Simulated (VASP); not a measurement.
# SnAs2Se (P1) in VASP: notebook

SnAs2Se is run at these levels: PBE; tasks: single point.

Program: VASP 6.6.1. These are calculated values, not measurements. Logs are shortened: lines on timing, memory, paths and dates and some standing lists are left out, and cuts for length are marked.

**1. The cell of the first run**

The typed cell holds 8 atoms: a = 5.615 Å, b = 6.666 Å, c = 7.123 Å, α = 116.92°, β = 91.32°, γ = 105.93°.

**2. Single point, PBE**

Input file INCAR:

```
SYSTEM = SnAs2Se
  PREC = Accurate
  ENCUT = 520
  EDIFF = 1E-6
  ISMEAR = 0
  SIGMA = 0.1
  LREAL = .False.
  LASPH = .True.
  NELM = 60
  ALGO = Normal
  ISIF = 2
  LWAVE = .False.
  LCHARG = .False.
  GGA = PE
  NBANDS = 40
```

Input file KPOINTS:

```
Automatic mesh
0
Gamma
  4 4 4
  0 0 0
```

Input file POSCAR:

```
SnAs2Se
1.0
    5.6145167492      0.0000000000      0.0000000000
   -1.8294251196      6.4101984821      0.0000000000
   -0.1644372246     -3.4007784977      6.2561661557
Sn As Se
2 4 2
Direct
    0.2815321264      0.5760654266      0.7959264989
    0.8717043545      0.9762821024      0.9526857105
    0.7037218120      0.7087221371      0.4478300804
    0.6729218734      0.2606074291      0.3014708395
    0.2666347673      0.6552666230      0.4264505544
    0.3889103955      0.0654457579      0.9485737211
    0.5462935391      0.1278651965      0.5647263314
    0.7682811318      0.6297453275      0.0623362640
```

Potentials or basis: VASP PAW PBE potentials, release 64 (Sn_d, As, Se).

Run with:

```console
cat potpaw_PBE.64/Sn_d/POTCAR potpaw_PBE.64/As/POTCAR potpaw_PBE.64/Se/POTCAR > POTCAR
mpirun -np 1 vasp_std > vasp.out
```

OUTCAR:

```text
SYSTEM = SnAs2Se
   PREC = Accurate
   ENCUT = 520
   EDIFF = 1E-6
   ISMEAR = 0
   LREAL = .False.
   LASPH = .True.
   NELM = 60
   ISIF = 2
   GGA = PE

 ion  position               nearest neighbor table
   1  0.282  0.576  0.796-   6 2.80   5 2.91   8 3.13   2 3.41
   2  0.872  0.976  0.953-   8 2.68   6 2.80   4 2.83   6 2.93   3 3.18   1 3.41
   3  0.704  0.709  0.448-   5 2.37   8 2.61   4 2.63   2 3.18
   4  0.673  0.261  0.301-   7 2.45   6 2.50   3 2.63   2 2.83
   5  0.267  0.655  0.426-   3 2.37   7 2.79   1 2.91
   6  0.389  0.065  0.949-   4 2.50   2 2.80   1 2.80   2 2.93
   7  0.546  0.128  0.565-   4 2.45   5 2.79
   8  0.768  0.630  0.062-   3 2.61   2 2.68   1 3.13

  LATTYP: Found a triclinic cell.
 ALAT       =     7.1226363770
 B/A-ratio  =     1.6502946772
 C/A-ratio  =     2.3701316179
 COS(alpha) =     0.0163324738
 COS(beta)  =     0.4939185353
 COS(gamma) =     0.8627387607

  Lattice vectors:

 A1 = (   0.1644372246,   3.4007784977,  -6.2561661557)
 A2 = (  -1.6649878950,   9.8109769798,  -6.2561661557)
 A3 = (   9.6022414376,  -6.0188399688, -12.5123323114)

Analysis of symmetry for initial positions (statically):
=====================================================================
 Subroutine PRICEL returns:
 Original cell was already a primitive cell.

 Routine SETGRP: Setting up the symmetry group for a
 triclinic supercell.

 Subroutine GETGRP returns: Found  1 space group operations
 (whereof  1 operations were pure point group operations)
 out of a pool of  2 trial point group operations.

The static configuration has the point symmetry C_1 .

Analysis of symmetry for dynamics (positions and initial velocities):
=====================================================================
 Subroutine PRICEL returns:
 Original cell was already a primitive cell.

 Routine SETGRP: Setting up the symmetry group for a
 triclinic supercell.

 Subroutine GETGRP returns: Found  1 space group operations
 (whereof  1 operations were pure point group operations)
 out of a pool of  2 trial point group operations.

The dynamic configuration has the point symmetry C_1 .

 Subroutine INISYM returns: Found  1 space group operations
 (whereof  1 operations are pure point group operations),
 and found     1 'primitive' translations

----------------------------------------------------------------------------------------

                                     Primitive cell

  volume of cell :     225.1605

  direct lattice vectors                    reciprocal lattice vectors
     5.614516749  0.000000000  0.000000000     0.178109719  0.050831249  0.032312710
    -1.829425120  6.410198482  0.000000000     0.000000000  0.156001410  0.084800535
    -0.164437225 -3.400778498  6.256166156     0.000000000  0.000000000  0.159842302

  length of vectors
     5.614516749  6.666141376  7.122636377     0.188018614  0.177560048  0.159842302

  position of ions in fractional coordinates (direct lattice)
     0.281532126  0.576065427  0.795926499
     0.871704354  0.976282102  0.952685710
     0.703721812  0.708722137  0.447830080
     0.672921873  0.260607429  0.301470839
     0.266634767  0.655266623  0.426450554
     0.388910395  0.065445758  0.948573721
     0.546293539  0.127865196  0.564726331
     0.768281132  0.629745327  0.062336264

  ion indices of the primitive-cell ions
   primitive index   ion index
                 1           1
                 2           2
                 3           3
                 4           4
                 5           5
                 6           6
                 7           7
                 8           8

----------------------------------------------------------------------------------------

 KPOINTS: Automatic mesh

Automatic generation of k-mesh.
 Grid dimensions read from file:
 generate k-points for:    4    4    4

 Generating k-lattice:

  Cartesian coordinates                     Fractional coordinates (reciprocal lattice)
     0.044527430  0.012707812  0.008078178     0.250000000 -0.000000000 -0.000000000
     0.000000000  0.039000352  0.021200134     0.000000000  0.250000000  0.000000000
     0.000000000  0.000000000  0.039960575     0.000000000  0.000000000  0.250000000

  Length of vectors
     0.047004653  0.044390012  0.039960575

  Shift w.r.t. Gamma in fractional coordinates (k-lattice)
     0.000000000  0.000000000  0.000000000

 Subroutine IBZKPT returns following result:
 ===========================================

 Found     36 irreducible k-points:

 Following reciprocal coordinates:
            Coordinates               Weight
  0.000000  0.000000  0.000000      1.000000
  0.250000  0.000000  0.000000      2.000000
  0.500000  0.000000  0.000000      1.000000
  0.000000  0.250000  0.000000      2.000000
  0.250000  0.250000 -0.000000      2.000000
  0.500000  0.250000  0.000000      2.000000
[... 16 lines left out ...]
  0.000000 -0.250000  0.250000      2.000000
  0.250000 -0.250000  0.250000      2.000000
 [... further k-points ...]
   k-points           NKPTS =     36   k-points in BZ     NKDIM =     36   number of bands    NBANDS=     40
   number of dos      NEDOS =    301   number of ions     NIONS =      8
   total plane-waves  NPLWV = 113400
   dimension x,y,z NGX =    42 NGY =   50 NGZ =   54
   dimension x,y,z NGXF=    84 NGYF=  100 NGZF=  108
   ions per type =               2   4   2
   NGX,Y,Z   is equivalent  to a cutoff of  12.44, 12.47, 12.60 a.u.
   NGXF,Y,Z  is equivalent  to a cutoff of  24.87, 24.94, 25.21 a.u.
 SYSTEM =  SnAs2Se
   PREC   = accura    normal or accurate (medium, high low for compatibility)
   ISTART =      0    job   : 0-new  1-cont  2-samecut
   ICHARG =      2    charge: 1-file 2-atom 10-const
   ISPIN  =      1    spin polarized calculation?
   LNONCOLLINEAR =      F non collinear calculations
   LSORBIT =      F    spin-orbit coupling
   LASPH  =      T    aspherical Exc in radial PAW
   ENCUT  =  520.0 eV  38.22 Ry    6.18 a.u.  10.44 12.39 13.24*2*pi/ulx,y,z
   NELM   =     60;   NELMIN=  2; NELMDL= -5     # of ELM steps
   EDIFF  = 0.1E-05   stopping-criterion for ELM
   LREAL  =      F    real-space projection
   EDIFFG = 0.1E-04   stopping-criterion for IOM
   NSW    =      0    number of steps for IOM
   IBRION =     -1    ionic relax: 0-MD 1-quasi-New 2-CG
   NFREE  =      0    steps in history (QN), initial steepest desc. (CG)
   ISIF   =      2    stress and relaxation
   ISYM   =      2    0-nonsym 1-usesym 2-fastsym
   POTIM  = 0.5000    time-step for ionic-motion
   TEBEG  =    0.0;   TEEND  =   0.0 temperature during run
   PSTRESS=    0.0 pullay stress
   NELECT =      60.0000    total number of electrons
   NUPDOWN=      -1.0000    fix difference up-down
   EMIN   =  10.00;   EMAX   =-10.00  energy-range for DOS
   EFERMI =   0.00;   METHOD = LEGACY
   ISMEAR =     0;   SIGMA  =   0.10  broadening in eV -4-tet -1-fermi 0-gaus
   EFERMI_NEDOS =   21; number of points for ismear=-14 and -15
   IALGO  =     38    algorithm
   IMIX   =      4    mixing-type and parameters
     AMIX     =   0.40;   BMIX     =  1.00
     AMIX_MAG =   1.60;   BMIX_MAG =  1.00
  volume/ion in A,a.u.               =      28.15       189.93
  Fermi-wavevector in a.u.,A,eV,Ry     =   1.053484  1.990796 15.100129  1.109828
  Thomas-Fermi vector in A             =   2.188607
   LORBIT       =      0    0 simple, 1 ext, 2 COOP (PROOUT), +10 PAW based schemes
   GGA     = PE    functional components
   LHFCALC =     F    Hartree Fock is set to
   AEXX    =    0.0000 exact exchange contribution
   IVDW    =     0    specifies the selected vdW correction
   LEPSILON=     F    determine dielectric tensor
   LRPA    =     F    only Hartree local field effects (RPA)
 non-spin polarized calculation
 Gauss-broadening in eV      SIGMA  =   0.10
  energy-cutoff  :      520.00
  volume of cell :      225.16
 maximum number of plane-waves:      6089
 NGX is ok and might be reduce to    42
   NGX = 21   NGY = 25   NGZ = 27

 number of electron      59.9999991 magnetization

 Free energy of the ion-electron system (eV)
  ---------------------------------------------------
  ext. energy  EPLUGINS =         0.00000000
  ---------------------------------------------------
  free energy    TOTEN  =       -32.32160062 eV

  energy without entropy =      -32.31193241  energy(sigma->0) =      -32.31676652

 E-fermi :   4.0626     XC(G=0):  -9.0019

 val. band max:        4.0361635360   @ k =  -0.2500   0.2500   0.2500
 cond. band min:       4.0875952014   @ k =   0.2500   0.2500   0.5000
 fundamental gap:      0.0514316654
 Fermi energy:         4.0626498424

 k-point     1 :       0.0000    0.0000    0.0000
  band No.  band energies     occupation
      1     -17.6684      2.00000
      2     -17.6453      2.00000
      3     -17.6345      2.00000
      4     -17.6233      2.00000
      5     -17.6048      2.00000
      6     -17.4967      2.00000
[... 32 lines left out ...]
     39       8.0745      0.00000
     40       8.7262      0.00000

 k-point     2 :       0.2500    0.0000    0.0000
  band No.  band energies     occupation
      1     -17.6678      2.00000
      2     -17.6443      2.00000
      3     -17.6338      2.00000
      4     -17.6232      2.00000
      5     -17.6048      2.00000
      6     -17.4958      2.00000
[... 32 lines left out ...]
     39       7.9766      0.00000
     40       8.1960      0.00000

 k-point     3 :       0.5000    0.0000    0.0000
  band No.  band energies     occupation
      1     -17.6673      2.00000
      2     -17.6432      2.00000
      3     -17.6331      2.00000
      4     -17.6232      2.00000
      5     -17.6048      2.00000
      6     -17.4947      2.00000
[... 32 lines left out ...]
     39       7.3389      0.00000
     40       7.9960      0.00000

 k-point     4 :       0.0000    0.2500    0.0000
  band No.  band energies     occupation
      1     -17.6684      2.00000
      2     -17.6453      2.00000
      3     -17.6345      2.00000
      4     -17.6234      2.00000
      5     -17.6048      2.00000
      6     -17.4966      2.00000
[... 32 lines left out ...]
     39       8.1973      0.00000
     40       8.3016      0.00000
[... 772 lines left out ...]
     39       7.7727      0.00000
     40       8.1914      0.00000

 k-point    23 :       0.0000   -0.2500    0.2500
  band No.  band energies     occupation
      1     -17.6684      2.00000
      2     -17.6453      2.00000
      3     -17.6345      2.00000
      4     -17.6233      2.00000
      5     -17.6048      2.00000
      6     -17.4966      2.00000
[... 32 lines left out ...]
     39       7.7502      0.00000
     40       8.3435      0.00000

 k-point    24 :       0.2500   -0.2500    0.2500
  band No.  band energies     occupation
      1     -17.6678      2.00000
      2     -17.6443      2.00000
      3     -17.6338      2.00000
      4     -17.6231      2.00000
      5     -17.6047      2.00000
      6     -17.4958      2.00000
[... 32 lines left out ...]
     39       7.8551      0.00000
     40       8.0470      0.00000

 [... further k-points ...]

------------------------ aborting loop because EDIFF is reached ----------------------------------------

  FORCE on cell =-STRESS in cart. coord.  units (eV):
  Direction    XX          YY          ZZ          XY          YZ          ZX
  --------------------------------------------------------------------------------------
  -------------------------------------------------------------------------------------
  Total        1.6871354     -0.6188536      0.7332980      0.1087408      0.3440371     -0.5394082
  in kB       12.0051723     -4.4035849      5.2179384      0.7737686      2.4480692     -3.8382740
  external PRESSURE =       4.2731752 kB  Pullay stress =       0.0000000 kB

 VOLUME and BASIS-vectors are now :
 -----------------------------------------------------------------------------
  energy-cutoff  :      520.00
  volume of cell :      225.16
      direct lattice vectors                 reciprocal lattice vectors
     5.614516749  0.000000000  0.000000000     0.178109719  0.050831249  0.032312710
    -1.829425120  6.410198482  0.000000000     0.000000000  0.156001410  0.084800535
    -0.164437225 -3.400778498  6.256166156     0.000000000  0.000000000  0.159842302

 POSITION                                       TOTAL-FORCE (eV/Angst)
 -----------------------------------------------------------------------------------
      0.39592      0.98592      4.97945        -0.034578     -0.157840      0.075533
      2.95151      3.01829      5.96016         0.142318      0.150756      0.032334
      2.58086      3.02008      2.80170         0.557833     -0.102297     -0.014452
      3.25180      0.64531      1.88605         0.055614     -0.063995     -0.005542
      0.22814      2.75013      2.66795        -0.311507      0.309627      0.043996
      1.90783     -2.80637      5.93443         0.004083      0.031788      0.008337
      2.74039     -1.10087      3.53302        -0.307268     -0.256618     -0.000049
      3.15120      3.82480      0.38999        -0.106495      0.088580     -0.140157
 -----------------------------------------------------------------------------------
    total drift:                               -0.000586      0.001113     -0.000587

  FREE ENERGIE OF THE ION-ELECTRON SYSTEM (eV)
  ---------------------------------------------------
  free  energy   TOTEN  =       -32.3216006231 eV

  energy  without entropy=      -32.3119324069  energy(sigma->0) =      -32.31676652
```

Run time: 11 min. Hardware: 1 thread of Intel Xeon 8259CL, shared host; peak memory 0.52 GiB.

Results:

```yaml
Free_energy: -32.3216 eV
Pressure: 0.4 GPa
Largest_force: 0.567 eV/Å
Band_gap_on_the_k_mesh: zero (bands 30 and 31 overlap by 0.42 eV)
```

Forces on the atoms (eV/Å):
```
Sn  -0.035 -0.158  0.076
Sn   0.142  0.151  0.032
As   0.558 -0.102 -0.014
As   0.056 -0.064 -0.006
As  -0.312  0.310  0.044
As   0.004  0.032  0.008
Se  -0.307 -0.257  0.000
Se  -0.106  0.089 -0.140
```

Stress tensor (GPa, compression positive):
```
 1.20  0.08 -0.38
 0.08 -0.44  0.24
-0.38  0.24  0.52
```

Caveat: spin-orbit coupling is left out, which moves the levels of the heavy elements.

**3. Single point, PBE**

This run uses another cell than the first one, of 28.29 Å³/atom.

Input file INCAR:

```
PREC     = Accurate       # precision mode
ENCUT    = 520            # plane-wave cutoff, eV
EDIFF    = 1E-6           # SCF threshold, eV
ISMEAR   = 0              # smearing method
SIGMA    = 0.1            # smearing width, eV
LREAL    = F              # projectors in reciprocal space
LASPH    = T              # aspherical terms in the spheres
NELM     = 60             # most SCF steps
ALGO     = Normal         # electronic algorithm
ISIF     = 2              # what is computed and relaxed
LWAVE    = F              # write WAVECAR
LCHARG   = F              # write CHGCAR
GGA      = PE             # functional
NBANDS   = 40             # bands
```

Input file KPOINTS:

```
regular mesh
0
Gamma
  4 4 4
```

Input file POSCAR:

```
SnAs2Se
1.0
    6.1840481221      0.4046086754      0.1665132675
   -1.5530510368      6.2522267998      0.6511441447
   -0.2406507247     -2.7103132032      5.4585456953
Sn As Se
2 4 2
Direct
    0.3312798573      0.6038214210      0.9342637622
    0.8854912497      1.1349645254      0.8640295924
    0.7269280172      0.6137455903      0.4329656352
    0.6915572226      0.2017068134      0.2764689588
    0.3375867354      0.6493672583      0.4154393830
    0.3216397933      0.0551743615      1.0533945302
    0.4169795635      0.0527737529      0.6544959344
    0.7885375611      0.6884462774     -0.1310577960
```

Potentials or basis: VASP PAW PBE potentials, release 64 (Sn_d, As, Se).

Run with:

```console
cat potpaw_PBE.64/Sn_d/POTCAR potpaw_PBE.64/As/POTCAR potpaw_PBE.64/Se/POTCAR > POTCAR
mpirun -np 1 vasp_std > vasp.out
```

It took 8 min on 1 thread of Intel Xeon 8259CL, shared host; peak memory 0.51 GiB.

Results (log left out):

```yaml
Free_energy: -33.6758 eV
Pressure: 0.1 GPa
Largest_force: 0.074 eV/Å
Band_gap_on_the_k_mesh: 0.15 eV (least direct gap 0.51 eV)
```

Forces in eV/Å, atoms in the order of the input:
```
Sn  -0.007 -0.006 -0.003
Sn   0.007  0.006 -0.003
As   0.041  0.054 -0.030
As   0.033 -0.024  0.041
As  -0.028 -0.024 -0.012
As  -0.056 -0.025 -0.023
Se   0.003  0.028 -0.001
Se   0.006 -0.009  0.031
```

Levels at points of the mesh, in eV from the valence-band top:
```
           k point  band 26  band 27  band 28  band 29  band 30  band 31  band 32  band 33  band 34  band 35
(0.00, 0.00, 0.00)    -1.88    -1.83    -1.72    -0.98    -0.67     1.38     1.98     2.16     2.46     2.63
(0.50, 0.00, 0.00)    -1.77    -1.57    -1.36    -0.74    -0.46     0.61     1.71     2.03     2.20     2.81
(0.00, 0.50, 0.00)    -2.12    -2.00    -1.22    -0.79    -0.55     0.57     1.51     1.62     2.49     2.63
(0.50, 0.50, 0.00)    -2.01    -1.74    -1.23    -0.48    -0.31     0.78     0.89     1.47     1.92     2.24
(0.00, 0.00, 0.50)    -2.42    -1.57    -1.17    -1.06    -0.21     1.15     1.52     1.96     2.48     2.65
(0.50, 0.00, 0.50)    -1.99    -1.66    -1.03    -0.93     0.00     0.67     1.06     1.51     1.71     1.91
(0.00, 0.50, 0.50)    -1.85    -1.44    -1.13    -1.00    -0.33     0.63     1.09     1.64     1.85     2.56
(0.50, 0.50, 0.50)    -1.52    -1.49    -0.99    -0.76    -0.37     0.15     0.81     0.95     1.41     1.72
```

Caveat: semilocal functionals underestimate gaps, and a narrow one can read as zero; spin-orbit coupling is left out, which moves the levels of the heavy elements. A k mesh can miss the band edges.

The gap in the log of VASP goes by the Fermi energy; the results here count the filled bands.